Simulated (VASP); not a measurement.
# Ta in VASP: relaxation of the atoms with PBE

Aim: the relaxation of the atoms of Ta with PBE.

All numbers are computed with VASP 6.6.1; they aren't measurements. Logs are shortened: lines on timing, memory, paths and dates and some standing lists are left out, and cuts for length are marked.

### Step 1. The cell of the first run

The cell holds a slab with vacuum, 3 atoms: a = 2.875 Å, b = 2.875 Å, c = 20.695 Å, α = 90.00°, β = 90.00°, γ = 109.47°.

### Step 2. Relaxation of the atoms, PBE

Input file INCAR:

```
SYSTEM = Ta
PREC = Accurate
ENCUT = 450
EDIFF = 1E-7
ISMEAR = -1
SIGMA = 0.1
LREAL = .FALSE.
LASPH = .TRUE.
NELM = 120
ALGO = Normal
ISIF = 2
LWAVE = .FALSE.
LCHARG = .FALSE.
LDIPOL = .TRUE.
IDIPOL = 3
DIPOL = 0.5 0.5 0.500
GGA = PE
IBRION = 2
NSW = 60
EDIFFG = -0.01
GGA_COMPAT = .FALSE.
NELMIN = 4
NELMDL = -8
```

Input file KPOINTS:

```
Automatic mesh
0
G
  13 13 1
  0 0 0
```

Input file POSCAR:

```
Ta
1.0
    2.8752873597      0.0000000000      0.0000000000
   -0.9584291199      2.7108469199      0.0000000000
    0.0000000000      0.0000000000     20.6953000000
Ta
3
Direct
    0.0000000000      0.0000000000      0.3865606056
    0.5000000000      0.5000000000      0.5000000000
    0.0000000000      0.0000000000      0.6134393944
```

Potentials or basis: VASP PAW PBE potentials, release 64 (Ta_pv).

The run is started by

```console
cat potpaw_PBE.64/Ta_pv/POTCAR > POTCAR
mpirun -np 1 vasp_std > vasp.out
```

OUTCAR:

```text
SYSTEM = Ta
   PREC = Accurate
   ENCUT = 450
   EDIFF = 1E-7
   ISMEAR = -1
   LREAL = .FALSE.
   LASPH = .TRUE.
   NELM = 120
   ISIF = 2
   GGA = PE
   IBRION = 2
   NSW = 60
   EDIFFG = -0.01
   NELMIN = 4
   NELMDL = -8

 ion  position               nearest neighbor table
   1  0.000  0.000  0.387-   2 2.88   2 2.88   2 3.32   2 3.32
   2  0.500  0.500  0.500-   1 2.88   3 2.88   1 2.88   3 2.88   1 3.32   3 3.32   1 3.32   3 3.32

   3  0.000  0.000  0.613-   2 2.88   2 2.88   2 3.32   2 3.32

  LATTYP: Found a base centered orthorhombic cell.
 ALAT       =     3.3200958623
 B/A-ratio  =     1.4142135624
 C/A-ratio  =     6.2333441137

  Lattice vectors:

 A1 = (   2.8752873597,   0.0000000000,   0.0000000000)
 A2 = (  -0.9584291199,   2.7108469199,   0.0000000000)
 A3 = (   0.0000000000,   0.0000000000,  20.6953000000)

Analysis of symmetry for initial positions (statically):
=====================================================================
 Subroutine PRICEL returns:
 Original cell was already a primitive cell.

 Routine SETGRP: Setting up the symmetry group for a
 base centered orthorhombic supercell.

 Subroutine GETGRP returns: Found  8 space group operations
 (whereof  8 operations were pure point group operations)
 out of a pool of  8 trial point group operations.

The static configuration has the point symmetry D_2h.

Analysis of symmetry for dynamics (positions and initial velocities):
=====================================================================
 Subroutine PRICEL returns:
 Original cell was already a primitive cell.

 Routine SETGRP: Setting up the symmetry group for a
 base centered orthorhombic supercell.

 Subroutine GETGRP returns: Found  8 space group operations
 (whereof  8 operations were pure point group operations)
 out of a pool of  8 trial point group operations.

The dynamic configuration has the point symmetry D_2h.

 Subroutine INISYM returns: Found  8 space group operations
 (whereof  8 operations are pure point group operations),
 and found     1 'primitive' translations

----------------------------------------------------------------------------------------

                                     Primitive cell

  volume of cell :     161.3088

  direct lattice vectors                    reciprocal lattice vectors
     2.875287360  0.000000000  0.000000000     0.347791325  0.122962802  0.000000000
    -0.958429120  2.710846920  0.000000000     0.000000000  0.368888406  0.000000000
     0.000000000  0.000000000 20.695300000     0.000000000  0.000000000  0.048320150

  length of vectors
     2.875287360  2.875287360 20.695300000     0.368888406  0.368888406  0.048320150

  position of ions in fractional coordinates (direct lattice)
     0.000000000  0.000000000  0.386560606
     0.500000000  0.500000000  0.500000000
     0.000000000  0.000000000  0.613439394

  ion indices of the primitive-cell ions
   primitive index   ion index
                 1           1
                 2           2
                 3           3

----------------------------------------------------------------------------------------

 KPOINTS: Automatic mesh

Automatic generation of k-mesh.
 Grid dimensions read from file:
 generate k-points for:   13   13    1

 Generating k-lattice:

  Cartesian coordinates                     Fractional coordinates (reciprocal lattice)
     0.026753179  0.009458677  0.000000000     0.076923077  0.000000000  0.000000000
     0.000000000  0.028376031  0.000000000     0.000000000  0.076923077  0.000000000
     0.000000000  0.000000000  0.048320150     0.000000000  0.000000000  1.000000000

  Length of vectors
     0.028376031  0.028376031  0.048320150

  Shift w.r.t. Gamma in fractional coordinates (k-lattice)
     0.000000000  0.000000000  0.000000000

 Subroutine IBZKPT returns following result:
 ===========================================

 Found     49 irreducible k-points:

 Following reciprocal coordinates:
            Coordinates               Weight
  0.000000  0.000000  0.000000      1.000000
  0.076923 -0.000000  0.000000      4.000000
  0.153846 -0.000000  0.000000      4.000000
  0.230769 -0.000000  0.000000      4.000000
  0.307692 -0.000000  0.000000      4.000000
  0.384615 -0.000000  0.000000      4.000000
[... 16 lines left out ...]
  0.384615  0.153846  0.000000      4.000000
  0.461538  0.153846  0.000000      4.000000
 [... further k-points ...]
   k-points           NKPTS =     49   k-points in BZ     NKDIM =     49   number of bands    NBANDS=     20
   number of dos      NEDOS =    301   number of ions     NIONS =      3
   total plane-waves  NPLWV =  57600
   dimension x,y,z NGX =    20 NGY =   20 NGZ =  144
   dimension x,y,z NGXF=    40 NGYF=   40 NGZF=  288
   ions per type =               3
   NGX,Y,Z   is equivalent  to a cutoff of  11.56, 11.56, 11.57 a.u.
   NGXF,Y,Z  is equivalent  to a cutoff of  23.13, 23.13, 23.14 a.u.
 SYSTEM =  Ta
   PREC   = accura    normal or accurate (medium, high low for compatibility)
   ISTART =      0    job   : 0-new  1-cont  2-samecut
   ICHARG =      2    charge: 1-file 2-atom 10-const
   ISPIN  =      1    spin polarized calculation?
   LNONCOLLINEAR =      F non collinear calculations
   LSORBIT =      F    spin-orbit coupling
   LASPH  =      T    aspherical Exc in radial PAW
   ENCUT  =  450.0 eV  33.07 Ry    5.75 a.u.   4.97  4.97 35.80*2*pi/ulx,y,z
   NELM   =    120;   NELMIN=  4; NELMDL= -8     # of ELM steps
   EDIFF  = 0.1E-06   stopping-criterion for ELM
   LREAL  =      F    real-space projection
   EDIFFG = -.1E-01   stopping-criterion for IOM
   NSW    =     60    number of steps for IOM
   IBRION =      2    ionic relax: 0-MD 1-quasi-New 2-CG
   NFREE  =      1    steps in history (QN), initial steepest desc. (CG)
   ISIF   =      2    stress and relaxation
   ISYM   =      2    0-nonsym 1-usesym 2-fastsym
   POTIM  = 0.5000    time-step for ionic-motion
   TEBEG  =    0.0;   TEEND  =   0.0 temperature during run
   PSTRESS=    0.0 pullay stress
   NELECT =      33.0000    total number of electrons
   NUPDOWN=      -1.0000    fix difference up-down
   EMIN   =  10.00;   EMAX   =-10.00  energy-range for DOS
   EFERMI =   0.00;   METHOD = LEGACY
   ISMEAR =    -1;   SIGMA  =   0.10  broadening in eV -4-tet -1-fermi 0-gaus
   EFERMI_NEDOS =   21; number of points for ismear=-14 and -15
   IALGO  =     38    algorithm
   IMIX   =      4    mixing-type and parameters
     AMIX     =   0.40;   BMIX     =  1.00
     AMIX_MAG =   1.60;   BMIX_MAG =  1.00
  volume/ion in A,a.u.               =      53.77       362.86
  Fermi-wavevector in a.u.,A,eV,Ry     =   0.964629  1.822884 12.660336  0.930508
  Thomas-Fermi vector in A             =   2.094276
   LORBIT       =      0    0 simple, 1 ext, 2 COOP (PROOUT), +10 PAW based schemes
   GGA     = PE    functional components
   LHFCALC =     F    Hartree Fock is set to
   AEXX    =    0.0000 exact exchange contribution
   IVDW    =     0    specifies the selected vdW correction
   LEPSILON=     F    determine dielectric tensor
   LRPA    =     F    only Hartree local field effects (RPA)
 conjugate gradient relaxation of ions
 non-spin polarized calculation
  energy-cutoff  :      450.00
  volume of cell :      161.31
 maximum number of plane-waves:      3532
   NGX =  9   NGY =  9   NGZ = 71

--------------------------------------- Ionic step        1  -------------------------------------------

 number of electron      33.0000010 magnetization

 Free energy of the ion-electron system (eV)
  ---------------------------------------------------
  ext. energy  EPLUGINS =         0.00000000
  ---------------------------------------------------
  free energy    TOTEN  =       -33.15752443 eV

  energy without entropy =      -33.02449136  energy(sigma->0) =      -33.09100790

------------------------ aborting loop because EDIFF is reached ----------------------------------------

  FORCE on cell =-STRESS in cart. coord.  units (eV):
  Direction    XX          YY          ZZ          XY          YZ          ZX
  --------------------------------------------------------------------------------------
  -------------------------------------------------------------------------------------
  Total       -4.5552718     -4.5111511     -2.3314006      0.0623962      0.0000000      0.0000000
  in kB      -45.2446155    -44.8063923    -23.1563182      0.6197413      0.0000000      0.0000000
  external PRESSURE =     -37.7357753 kB  Pullay stress =       0.0000000 kB
[... 22 lines left out ...]
  energy  without entropy=      -33.0244913647  energy(sigma->0) =      -33.09100790

--------------------------------------- Ionic step        2  -------------------------------------------

 number of electron      33.0000010 magnetization

 dipolmoment           0.000000      0.000000      0.000000 electrons x Angstroem

------------------------ aborting loop because EDIFF is reached ----------------------------------------

  FORCE on cell =-STRESS in cart. coord.  units (eV):
  Direction    XX          YY          ZZ          XY          YZ          ZX
  --------------------------------------------------------------------------------------
  -------------------------------------------------------------------------------------
  Total       -4.1849253     -4.1378103     -1.6921529      0.0666307      0.0000000      0.0000000
  in kB      -41.5661996    -41.0982363    -16.8070778      0.6618001      0.0000000      0.0000000
  external PRESSURE =     -33.1571712 kB  Pullay stress =       0.0000000 kB
[... 59 lines left out ...]
  energy  without entropy=      -33.0694071249  energy(sigma->0) =      -33.13400055

--------------------------------------- Ionic step        4  -------------------------------------------

 number of electron      33.0000009 magnetization

 dipolmoment           0.000000      0.000000     -0.000000 electrons x Angstroem

 Free energy of the ion-electron system (eV)
  ---------------------------------------------------
  ext. energy  EPLUGINS =         0.00000000
  ---------------------------------------------------
  free energy    TOTEN  =       -33.19861096 eV

  energy without entropy =      -33.06948539  energy(sigma->0) =      -33.13404818

 E-fermi :  -1.0945     XC(G=0):  -5.2471

 val. band max:       -1.1019361185   @ k =  -0.1538   0.1538   0.0000
 cond. band min:      -1.0906714678   @ k =   0.1538  -0.0000   0.0000
 fundamental gap:      0.0112646507
 Fermi energy:        -1.0944868266

 k-point     1 :       0.0000    0.0000    0.0000
  band No.  band energies     occupation
      1     -35.6093      2.00000
      2     -35.3177      2.00000
      3     -34.8743      2.00000
      4     -34.8051      2.00000
      5     -34.6148      2.00000
      6     -34.6147      2.00000
[... 12 lines left out ...]
     19      -0.0875      0.00008
[... 513 lines left out ...]
      4     -35.2174      2.00000
      5     -35.0089      2.00000
      6     -34.9686      2.00000
[... 12 lines left out ...]
     19       0.3033      0.00000
     20       1.1815      0.00000

 [... further k-points ...]

------------------------ aborting loop because EDIFF is reached ----------------------------------------

 vacuum level on the upper side and lower side of the slab       (xc-potential included)        -0.012        -0.012

  FORCE on cell =-STRESS in cart. coord.  units (eV):
  Direction    XX          YY          ZZ          XY          YZ          ZX
  --------------------------------------------------------------------------------------
  -------------------------------------------------------------------------------------
  Total       -3.2522038     -3.1870605     -0.0190762      0.0921265      0.0000000      0.0000000
  in kB      -32.3020704    -31.6550438     -0.1894716      0.9150337      0.0000000      0.0000000
  external PRESSURE =     -21.3821953 kB  Pullay stress =       0.0000000 kB

 VOLUME and BASIS-vectors are now :
 -----------------------------------------------------------------------------
  energy-cutoff  :      450.00
  volume of cell :      161.31
      direct lattice vectors                 reciprocal lattice vectors
     2.875287360  0.000000000  0.000000000     0.347791325  0.122962802  0.000000000
    -0.958429120  2.710846920  0.000000000     0.000000000  0.368888406  0.000000000
     0.000000000  0.000000000 20.695300000     0.000000000  0.000000000  0.048320150
[... 9 lines left out ...]
  FREE ENERGIE OF THE ION-ELECTRON SYSTEM (eV)
  ---------------------------------------------------
  free  energy   TOTEN  =       -33.1986109646 eV

  energy  without entropy=      -33.0694853856  energy(sigma->0) =      -33.13404818

 reached required accuracy - stopping structural energy minimisation

 vacuum level on the upper side and lower side of the slab         3.653         3.653
```

Wall time 8.2 min (1 thread of Oxide Virtual Turin-like, shared host); peak memory 0.26 GiB.

Results:

| Item | Value |
| --- | --- |
| Free energy | -33.1986 eV |
| Energy gained by relaxing | 13.7 meV/atom |
| Ionic steps | 4 |
| Band gap on the k mesh | zero (an odd number of electrons rules out a gap without spin polarisation) |

The path:
| step | energy change (eV) | largest force (eV/Å) | pressure (GPa) |
| --- | --- | --- | --- |
| 1 | 0.0000 | 0.4912 | -3.77 |
| 2 | -0.0202 | 0.3588 | -3.32 |
| 3 | -0.0411 | 0.0105 | -2.17 |
| 4 | -0.0411 | 0.0013 | -2.14 |

Final structure:
```yaml
crystal:
  lattice:
    - [2.87529, 0.00000, 0.00000]
    - [-0.95843, 2.71085, 0.00000]
    - [0.00000, 0.00000, 20.69530]
  atoms:
    - { symbol: Ta, position: [0.00000, 0.00000, 0.39043] }
    - { symbol: Ta, position: [0.50000, 0.50000, 0.50000] }
    - { symbol: Ta, position: [0.00000, 0.00000, 0.60957] }
```

Caveat: spin-orbit coupling is left out, which moves the levels of the heavy elements.
